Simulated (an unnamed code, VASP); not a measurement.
**W: VASP beside the unnamed code**

```
W
1.0
     5.03204    0.00000    0.00000
     0.00000    5.03204    0.00000
     0.00000    0.00000    5.03204
W
8
Direct
  0.00000 0.00000 0.05962
  0.50000 0.50000 0.50000
  0.00000 0.50000 0.25000
  0.00000 0.50000 0.75000
  0.25000 0.00000 0.50000
  0.75000 0.00000 0.50000
  0.50000 0.75000 0.00000
  0.50000 0.25000 0.00000
```

Alike in both runs: task single point; functional PBEsol; k mesh 8 × 8 × 8; occupations gaussian, width 0.15 eV; no spin polarisation.

```csv
,VASP,unnamed code
version,VASP 6.6.1,unnamed code
potentials or method,"VASP PAW PBE potentials, release 64 (W_sv)","scalar-relativistic, plane waves, PAW"
plane-wave cutoff (eV),520,420
valence electrons in the cell,112,112
```

```tsv
	VASP	unnamed code	unnamed code less VASP
gap on the k mesh at the Fermi level (eV)	none	none	-
pressure (GPa)	3.8	3.0	-0.84
traceless stress, the component that is largest in VASP (GPa)	-1.33	-1.30	+0.037
rms of the force components (eV/Å)	1.311	1.292	-0.0194
```

VASP's potentials were made for PBE, not for PBEsol. Atom by atom the forces differ by 0.020 eV/Å (rms over components). A gap of «none» marks a metal or a gap that the smearing closes.

Spin-orbit coupling is off throughout.

How long it took:

|  | VASP | unnamed code |
| --- | --- | --- |
| wall time | not given | 70 s |
| run on | 1 core | 2 threads |
| processor | virtual AMD Turin | Intel Xeon at 2.5 GHz (Skylake/Cascade Lake) |
| launch command | `mpirun -np 1 vasp_std > vasp.out` | `dft run input.yaml --threads 2 --pin off --max-ram 5120MiB --backend cpu --events-out ev --progress --plain --runs-dir out` |

Each time is that of a single run on a shared host, so it is rough. A run may also have computed things that aren't shown. The unnamed code was a development build. These times show the scale of the cost.
